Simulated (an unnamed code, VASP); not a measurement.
**SnO in VASP and in the unnamed code**

INCAR

```
PREC     = Accurate       # precision mode
ENCUT    = 520            # plane-wave cutoff, eV
EDIFF    = 1E-6           # SCF threshold, eV
ISMEAR   = 0              # smearing method
SIGMA    = 0.05           # smearing width, eV
LREAL    = F              # projectors in reciprocal space
LASPH    = T              # aspherical terms in the spheres
NELM     = 120            # most SCF steps
ALGO     = Normal         # electronic algorithm
ISIF     = 2              # what is computed and relaxed
LWAVE    = F              # write WAVECAR
LCHARG   = F              # write CHGCAR
LDIPOL   = T            
IDIPOL   = 3            
DIPOL    = 0.5 0.5 0.395
GGA      = PE             # functional
IVDW     = 12             # dispersion correction
NBANDS   = 50             # bands
GGA_COMPAT= F            
NELMDL   = -8
```

The input KPOINTS:

```
Automatic mesh
0
Gamma
  7 7 1
```

The input POSCAR:

```
SnO
1.0
    3.8201526160      0.0002954389      0.0000000000
   -0.0003145156      3.8201526145      0.0000000000
    0.0000000000      0.0000000000     22.2260756252
Sn O
4 4
Direct
    0.9999453016      0.9999453016      0.2024648920
    0.4999453016      0.4999453016      0.3087831576
    0.9999453016      0.9999453016      0.4820031207
    0.4999453016      0.4999453016      0.5883213864
    0.9999461184      0.4999461184      0.2556240248
    0.4999461184      0.9999461184      0.2556240248
    0.9999461184      0.4999461184      0.5351622535
    0.4999461184      0.9999461184      0.5351622535
```

Input for the unnamed code:

```yaml
crystal:
  lattice:
    - [3.820152616, 0.0002954389, 0.0]
    - [-0.0003145156, 3.8201526145, 0.0]
    - [0.0, 0.0, 22.2260756252]
  atoms:
    - { symbol: Sn, position: [0.9999453016, 0.9999453016, 0.202464892] }
    - { symbol: O, position: [0.9999461184, 0.4999461184, 0.2556240248] }
    - { symbol: O, position: [0.4999461184, 0.9999461184, 0.2556240248] }
    - { symbol: Sn, position: [0.4999453016, 0.4999453016, 0.3087831576] }
    - { symbol: Sn, position: [0.9999453016, 0.9999453016, 0.4820031207] }
    - { symbol: O, position: [0.9999461184, 0.4999461184, 0.5351622535] }
    - { symbol: O, position: [0.4999461184, 0.9999461184, 0.5351622535] }
    - { symbol: Sn, position: [0.4999453016, 0.4999453016, 0.5883213864] }
basis:
  ecutwfc: 420
kpoints:
  mp_grid: { grid: [7, 7, 1] }
hamiltonian:
  xc: pbe
  pseudopotentials: { kind: paw, paw: { folder: soft_1 } }
  dispersion: d3bj
scf:
  occupations: { method: gaussian, width: 0.05 }
output:
  forces: true
  eigenvalues: true
efield:
  axis: 3
  dipole_correction: true
  ramp_width: 0.04
```

Alike in both runs: task single point; functional PBE; dispersion D3(BJ); k mesh 7 × 7 × 1; occupations gaussian, width 0.05 eV; no spin polarisation.

|  | VASP | unnamed code |
| --- | --- | --- |
| version | VASP 6.6.1 | unnamed code |
| potentials or method | VASP PAW PBE potentials, release 64 (Sn_d, O) | scalar-relativistic, plane waves, PAW |
| plane-wave cutoff (eV) | 520 | 420 |
| valence electrons in the cell | 80 | 80 |

```tsv
	VASP	unnamed code	unnamed code less VASP
gap on the k mesh at the Fermi level (eV)	2.49	2.50	+0.009
least direct gap on the mesh (eV)	2.53	2.57	+0.045
rms of the force components (eV/Å)	0.062	0.032	-0.0300
```

The unnamed code's warnings: structure snapped to symmetry.

How long it took:

|  | VASP | unnamed code |
| --- | --- | --- |
| wall time | not given | 12 s |
| run on | 1 core | 2 threads |
| processor | virtual AMD Turin | Arm Neoverse V1 |
| launch command | `mpirun -np 1 vasp_std > vasp.out` | `dft run input.yaml --threads 2 --pin off --max-ram 6144MiB --backend cpu --events-out ev --progress --plain --runs-dir out` |

Each run was timed once on a host shared with other jobs, which can slow it. A run may also have computed things that aren't shown. The unnamed code was a development build. These times show the scale of the cost.
